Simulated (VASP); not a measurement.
# SiNi2 (Pnma) in VASP: single point with PBE+D3(BJ)

Aim: the single point of SiNi2 with PBE+D3(BJ).

All numbers are computed with VASP 6.6.1; they aren't measurements. Logs are shortened: lines on timing, memory, paths and dates and some standing lists are left out, and cuts for length are marked.

## (1) The cell of the first run

Symmetry: Pnma, No. 62, orthorhombic system. The conventional cell has a = 4.990 Å, b = 3.720 Å, c = 7.030 Å, α = 90.00°, β = 90.00°, γ = 90.00°. Si (site symmetry m) has 10 Ni at 2.28 to 2.71 Å within 3.0 Å. Within 3.1 Å of Ni (site symmetry m) lie 5 Si at 2.34 to 2.57 Å and 8 Ni at 2.53 to 2.71 Å. Within 3.0 Å of Ni (site symmetry m) lie 5 Si at 2.28 to 2.71 Å and 8 Ni at 2.53 to 2.71 Å.

## (2) Single point, PBE+D3(BJ)

The input, INCAR:

```
PREC = Accurate
ENCUT = 600
EDIFF = 1E-6
ISMEAR = 0
SIGMA = 0.1
LREAL = False
LASPH = True
NELM = 120
ALGO = Normal
ISIF = 2
LWAVE = False
LCHARG = False
GGA = PE
IVDW = 12
NBANDS = 60
GGA_COMPAT = False
```

The input, KPOINTS:

```
Automatic mesh
0
Gamma
  4 6 4
```

The input, POSCAR:

```
SiNi2
1.0
    4.9900000000      0.0000000000      0.0000000000
    0.0000000000      3.7200000000      0.0000000000
    0.0000000000      0.0000000000      7.0300000000
Si Ni
4 8
Direct
    0.2860000000      0.7500000000      0.6140000000
    0.7140000000      0.2500000000      0.3860000000
    0.2140000000      0.2500000000      0.1140000000
    0.7860000000      0.7500000000      0.8860000000
    0.9580000000      0.7500000000      0.2030000000
    0.0420000000      0.2500000000      0.7970000000
    0.5420000000      0.2500000000      0.7030000000
    0.4580000000      0.7500000000      0.2970000000
    0.8250000000      0.7500000000      0.5630000000
    0.1750000000      0.2500000000      0.4370000000
    0.6750000000      0.2500000000      0.0630000000
    0.3250000000      0.7500000000      0.9370000000
```

Potentials or basis: VASP PAW PBE potentials, release 64 (Si, Ni).

Started as:

```bash
cat potpaw_PBE.64/Si/POTCAR potpaw_PBE.64/Ni/POTCAR > POTCAR
mpirun -np 1 vasp_std > vasp.out
```

OUTCAR:

```text
PREC = Accurate
   ENCUT = 600
   EDIFF = 1E-6
   ISMEAR = 0
   LREAL = False
   LASPH = True
   NELM = 120
   ISIF = 2
   GGA = PE
   IVDW = 12
 IVDW          = 12

 ion  position               nearest neighbor table
   1  0.286  0.750  0.614-  12 2.28  10 2.31  10 2.31   9 2.33   7 2.34   7 2.34   8 2.39   6 2.57
                             6 2.57   9 2.71   4 3.14   4 3.14
   2  0.714  0.250  0.386-  11 2.28   9 2.31   9 2.31  10 2.33   8 2.34   8 2.34   7 2.39   5 2.57
                             5 2.57  10 2.71   3 3.14   3 3.14
   3  0.214  0.250  0.114-  10 2.28  12 2.31  12 2.31  11 2.33   5 2.34   5 2.34   6 2.39   8 2.57
                             8 2.57  11 2.71   2 3.14   2 3.14
   4  0.786  0.750  0.886-   9 2.28  11 2.31  11 2.31  12 2.33   6 2.34   6 2.34   5 2.39   7 2.57
                             7 2.57  12 2.71   1 3.14   1 3.14
   5  0.958  0.750  0.203-   3 2.34   3 2.34   4 2.39  11 2.53  11 2.53   2 2.57   2 2.57   8 2.58
                             8 2.58   9 2.62  12 2.62  10 2.71  10 2.71
   6  0.042  0.250  0.797-   4 2.34   4 2.34   3 2.39  12 2.53  12 2.53   1 2.57   1 2.57   7 2.58
                             7 2.58  10 2.62  11 2.62   9 2.71   9 2.71
   7  0.542  0.250  0.703-   1 2.34   1 2.34   2 2.39   9 2.53   9 2.53   4 2.57   4 2.57   6 2.58
                             6 2.58  11 2.62  10 2.62  12 2.71  12 2.71
   8  0.458  0.750  0.297-   2 2.34   2 2.34   1 2.39  10 2.53  10 2.53   3 2.57   3 2.57   5 2.58
                             5 2.58  12 2.62   9 2.62  11 2.71  11 2.71
   9  0.825  0.750  0.563-   4 2.28   2 2.31   2 2.31   1 2.33   7 2.53   7 2.53   5 2.62   8 2.62
                            10 2.70  10 2.70   6 2.71   6 2.71   1 2.71
  10  0.175  0.250  0.437-   3 2.28   1 2.31   1 2.31   2 2.33   8 2.53   8 2.53   6 2.62   7 2.62
                             9 2.70   9 2.70   5 2.71   5 2.71   2 2.71
  11  0.675  0.250  0.063-   2 2.28   4 2.31   4 2.31   3 2.33   5 2.53   5 2.53   7 2.62   6 2.62
                            12 2.70  12 2.70   8 2.71   8 2.71   3 2.71
  12  0.325  0.750  0.937-   1 2.28   3 2.31   3 2.31   4 2.33   6 2.53   6 2.53   8 2.62   5 2.62
                            11 2.70  11 2.70   7 2.71   7 2.71   4 2.71

  LATTYP: Found a simple orthorhombic cell.
 ALAT       =     3.7200000000
 B/A-ratio  =     1.3413978495
 C/A-ratio  =     1.8897849462

  Lattice vectors:

 A1 = (   0.0000000000,  -3.7200000000,   0.0000000000)
 A2 = (   4.9900000000,   0.0000000000,   0.0000000000)
 A3 = (   0.0000000000,   0.0000000000,   7.0300000000)

Analysis of symmetry for initial positions (statically):
=====================================================================
 Subroutine PRICEL returns:
 Original cell was already a primitive cell.

 Routine SETGRP: Setting up the symmetry group for a
 simple orthorhombic supercell.

 Subroutine GETGRP returns: Found  8 space group operations
 (whereof  2 operations were pure point group operations)
 out of a pool of  8 trial point group operations.

The static configuration has the point symmetry S_2 .
 The point group associated with its full space group is D_2h.

Analysis of symmetry for dynamics (positions and initial velocities):
=====================================================================
 Subroutine PRICEL returns:
 Original cell was already a primitive cell.

 Routine SETGRP: Setting up the symmetry group for a
 simple orthorhombic supercell.

 Subroutine GETGRP returns: Found  8 space group operations
 (whereof  2 operations were pure point group operations)
 out of a pool of  8 trial point group operations.

The dynamic configuration has the point symmetry S_2 .
 The point group associated with its full space group is D_2h.

 Subroutine INISYM returns: Found  8 space group operations
 (whereof  2 operations are pure point group operations),
 and found     1 'primitive' translations

----------------------------------------------------------------------------------------

                                     Primitive cell

  volume of cell :     130.4965

  direct lattice vectors                    reciprocal lattice vectors
     4.990000000  0.000000000  0.000000000     0.200400802  0.000000000  0.000000000
     0.000000000  3.720000000  0.000000000     0.000000000  0.268817204  0.000000000
     0.000000000  0.000000000  7.030000000     0.000000000  0.000000000  0.142247511

  length of vectors
     4.990000000  3.720000000  7.030000000     0.200400802  0.268817204  0.142247511

[... 43 lines left out ...]

  Length of vectors
     0.050100200  0.044802867  0.035561878

  Shift w.r.t. Gamma in fractional coordinates (k-lattice)
     0.000000000  0.000000000  0.000000000

 Subroutine IBZKPT returns following result:
 ===========================================

 Found     36 irreducible k-points:

 Following reciprocal coordinates:
            Coordinates               Weight
  0.000000  0.000000  0.000000      1.000000
  0.250000  0.000000  0.000000      2.000000
  0.500000  0.000000  0.000000      1.000000
  0.000000  0.166667  0.000000      2.000000
  0.250000  0.166667  0.000000      4.000000
  0.500000  0.166667  0.000000      2.000000
[... 16 lines left out ...]
  0.250000  0.500000  0.250000      4.000000
  0.500000  0.500000  0.250000      2.000000
 [... further k-points ...]
   k-points           NKPTS =     36   k-points in BZ     NKDIM =     36   number of bands    NBANDS=     60
   number of dos      NEDOS =    301   number of ions     NIONS =     12
   total plane-waves  NPLWV =  67200
   dimension x,y,z NGX =    40 NGY =   30 NGZ =   56
   dimension x,y,z NGXF=    80 NGYF=   60 NGZF=  112
   ions per type =               4   8
   NGX,Y,Z   is equivalent  to a cutoff of  13.33, 13.41, 13.24 a.u.
   NGXF,Y,Z  is equivalent  to a cutoff of  26.65, 26.81, 26.49 a.u.
 SYSTEM =  unknown system
   PREC   = accura    normal or accurate (medium, high low for compatibility)
   ISTART =      0    job   : 0-new  1-cont  2-samecut
   ICHARG =      2    charge: 1-file 2-atom 10-const
   ISPIN  =      1    spin polarized calculation?
   LNONCOLLINEAR =      F non collinear calculations
   LSORBIT =      F    spin-orbit coupling
   LASPH  =      T    aspherical Exc in radial PAW
   ENCUT  =  600.0 eV  44.10 Ry    6.64 a.u.   9.97  7.43 14.04*2*pi/ulx,y,z
   NELM   =    120;   NELMIN=  2; NELMDL= -5     # of ELM steps
   EDIFF  = 0.1E-05   stopping-criterion for ELM
   LREAL  =      F    real-space projection
   EDIFFG = 0.1E-04   stopping-criterion for IOM
   NSW    =      0    number of steps for IOM
   IBRION =     -1    ionic relax: 0-MD 1-quasi-New 2-CG
   NFREE  =      0    steps in history (QN), initial steepest desc. (CG)
   ISIF   =      2    stress and relaxation
   ISYM   =      2    0-nonsym 1-usesym 2-fastsym
   POTIM  = 0.5000    time-step for ionic-motion
   TEBEG  =    0.0;   TEEND  =   0.0 temperature during run
   PSTRESS=    0.0 pullay stress
   NELECT =      96.0000    total number of electrons
   NUPDOWN=      -1.0000    fix difference up-down
   EMIN   =  10.00;   EMAX   =-10.00  energy-range for DOS
   EFERMI =   0.00;   METHOD = LEGACY
   ISMEAR =     0;   SIGMA  =   0.10  broadening in eV -4-tet -1-fermi 0-gaus
   EFERMI_NEDOS =   21; number of points for ismear=-14 and -15
   IALGO  =     38    algorithm
   IMIX   =      4    mixing-type and parameters
     AMIX     =   0.40;   BMIX     =  1.00
     AMIX_MAG =   1.60;   BMIX_MAG =  1.00
  volume/ion in A,a.u.               =      10.87        73.39
  Fermi-wavevector in a.u.,A,eV,Ry     =   1.477857  2.792744 29.715943  2.184060
  Thomas-Fermi vector in A             =   2.592209
   LORBIT       =      0    0 simple, 1 ext, 2 COOP (PROOUT), +10 PAW based schemes
   GGA     = PE    functional components
   LHFCALC =     F    Hartree Fock is set to
   AEXX    =    0.0000 exact exchange contribution
   IVDW    =    12    specifies the selected vdW correction
   LEPSILON=     F    determine dielectric tensor
   LRPA    =     F    only Hartree local field effects (RPA)
 non-spin polarized calculation
 Gauss-broadening in eV      SIGMA  =   0.10
  energy-cutoff  :      600.00
  volume of cell :      130.50
 maximum number of plane-waves:      4380
 NGX is ok and might be reduce to    40

 number of electron      95.9999968 magnetization

 Free energy of the ion-electron system (eV)
  ---------------------------------------------------
  ext. energy  EPLUGINS =         0.00000000
  ---------------------------------------------------
  free energy    TOTEN  =       -72.07402708 eV

  energy without entropy =      -72.04688855  energy(sigma->0) =      -72.06045781

 E-fermi :  11.2271     XC(G=0): -12.9476

 val. band max:       11.2212190803   @ k =   0.0000   0.3333   0.2500
 cond. band min:      11.2272847082   @ k =   0.5000   0.5000   0.0000
 fundamental gap:      0.0060656279
 Fermi energy:        11.2271347392

 k-point     1 :       0.0000    0.0000    0.0000
  band No.  band energies     occupation
      1      -1.4850      2.00000
      2       1.1094      2.00000
      3       1.1671      2.00000
      4       2.9694      2.00000
      5       4.5639      2.00000
      6       5.0230      2.00000
[... 1501 lines left out ...]
     59      16.6087      0.00000
     60      16.6087      0.00000

 [... further k-points ...]

------------------------ aborting loop because EDIFF is reached ----------------------------------------

 Edisp (eV)   -5.98504

 E8    (eV) :    -2.5407

  FORCE on cell =-STRESS in cart. coord.  units (eV):
  Direction    XX          YY          ZZ          XY          YZ          ZX
  --------------------------------------------------------------------------------------
  -------------------------------------------------------------------------------------
  Total      -4.16016    -2.73424    -2.92346     0.00000     0.00000     0.00000
  in kB     -51.07655   -33.56975   -35.89291     0.00000     0.00000     0.00000
  external pressure =      -40.18 kB  Pullay stress =        0.00 kB

 VOLUME and BASIS-vectors are now :
 -----------------------------------------------------------------------------
  energy-cutoff  :      600.00
  volume of cell :      130.50
      direct lattice vectors                 reciprocal lattice vectors
     4.990000000  0.000000000  0.000000000     0.200400802  0.000000000  0.000000000
     0.000000000  3.720000000  0.000000000     0.000000000  0.268817204  0.000000000
     0.000000000  0.000000000  7.030000000     0.000000000  0.000000000  0.142247511

 POSITION                                       TOTAL-FORCE (eV/Angst)
 -----------------------------------------------------------------------------------
      1.42714      2.79000      4.31642        -0.034126     -0.000000     -0.064173
      3.56286      0.93000      2.71358         0.034126     -0.000000      0.064173
      1.06786      0.93000      0.80142         0.034126      0.000000     -0.064173
      3.92214      2.79000      6.22858        -0.034126     -0.000000      0.064173
      4.78042      2.79000      1.42709         0.100195     -0.000000      0.224632
      0.20958      0.93000      5.60291        -0.100195     -0.000000     -0.224632
      2.70458      0.93000      4.94209        -0.100195     -0.000000      0.224632
      2.28542      2.79000      2.08791         0.100195     -0.000000     -0.224632
      4.11675      2.79000      3.95789         0.246441     -0.000000     -0.238522
      0.87325      0.93000      3.07211        -0.246441      0.000000      0.238522
      3.36825      0.93000      0.44289        -0.246441      0.000000     -0.238522
      1.62175      2.79000      6.58711         0.246441     -0.000000      0.238522
 -----------------------------------------------------------------------------------
    total drift:                               -0.000000      0.000000      0.000000

  FREE ENERGIE OF THE ION-ELECTRON SYSTEM (eV)
  ---------------------------------------------------
  free  energy   TOTEN  =       -78.0590712724 eV

  energy  without entropy=      -78.0319327380  energy(sigma->0) =      -78.04550201
```

Run time: 8.3 min. Hardware: 1 thread of Oxide Virtual Turin-like, shared host; peak memory 0.36 GiB.

Results:

* Free energy: -78.0591 eV
* Pressure: -4.0 GPa
* Largest force: 0.343 eV/Å
* Band gap on the k mesh: zero (bands 48 and 49 overlap by 1.60 eV)
* Dispersion energy per atom: -0.499 eV

Forces in eV/Å, atoms in the order of the input:
```
Si  -0.034  0.000 -0.064
Si   0.034  0.000  0.064
Si   0.034  0.000 -0.064
Si  -0.034  0.000  0.064
Ni   0.100  0.000  0.225
Ni  -0.100  0.000 -0.225
Ni  -0.100  0.000  0.225
Ni   0.100  0.000 -0.225
Ni   0.246  0.000 -0.239
Ni  -0.246  0.000  0.239
Ni  -0.246  0.000 -0.239
Ni   0.246  0.000  0.239
```

Caveat: the cell stands under tension. Spin polarisation is off, so any magnetic state and its effect on volume and gap are missing.
